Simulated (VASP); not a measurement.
Input of a VASP 6.6.1 run:

The input INCAR:

```
PREC = Accurate
ENCUT = 520
EDIFF = 1E-7
ISMEAR = 0
SIGMA = 0.05
LREAL = False
LASPH = True
NELM = 100
ALGO = Normal
ISIF = 2
LWAVE = False
LCHARG = False
LDIPOL = True
IDIPOL = 3
DIPOL = 0.5 0.5 0.500
IBRION = 2
NSW = 90
EDIFFG = -0.015
KPAR = 4
```

The input KPOINTS:

```
Automatic mesh
0
Gamma
  8 8 1
```

File POSCAR:

```
MgO
1.0
    2.9420210010      0.0000000000      0.0000000000
    0.0000000000      2.9420210010      0.0000000000
    0.0000000000      0.0000000000     28.4819380000
Mg O
7 7
Direct
    0.5000000000      0.5000000000      0.2808797632
    0.0000000000      0.0000000000      0.3539198421
    0.5000000000      0.5000000000      0.4269599211
    0.0000000000      0.0000000000      0.5000000000
    0.5000000000      0.5000000000      0.5730400789
    0.0000000000      1.0000000000      0.6460801579
    0.5000000000      0.5000000000      0.7191202368
    0.0000000000      1.0000000000      0.2808797632
    0.5000000000      0.5000000000      0.3539198421
    0.0000000000      1.0000000000      0.4269599211
    0.5000000000      0.5000000000      0.5000000000
    0.0000000000      0.0000000000      0.5730400789
    0.5000000000      0.5000000000      0.6460801579
    0.0000000000      0.0000000000      0.7191202368
```

Potentials or basis: VASP PAW LDA potentials, release 64 (Mg, O).

Command:

```console
$ cat potpaw_LDA.64/Mg/POTCAR potpaw_LDA.64/O/POTCAR > POTCAR
$ mpirun -np 4 vasp_std > vasp.out
```

**Question.** Estimate the band gap on the k mesh.

**Answer.** 3.84 eV.

**Question.** Predict the energy gained by relaxing.

**Answer.** 1.4 meV/atom.

Forces on the atoms (eV/Å):
```
Mg   0.000  0.000  0.002
Mg   0.000  0.000 -0.009
Mg   0.000  0.000  0.002
Mg   0.000  0.000  0.000
Mg   0.000  0.000 -0.002
Mg   0.000  0.000  0.009
Mg   0.000  0.000 -0.002
O    0.000  0.000  0.003
O    0.000  0.000  0.005
O    0.000  0.000  0.007
O    0.000  0.000  0.000
O    0.000  0.000 -0.007
O    0.000  0.000 -0.005
O    0.000  0.000 -0.003
```

Timing: the LDA relaxation behind this (14 atoms in its input) took 16 min (wall time) on 4 MPI ranks of virtual AMD Turin. The host was shared, so the time is rough.
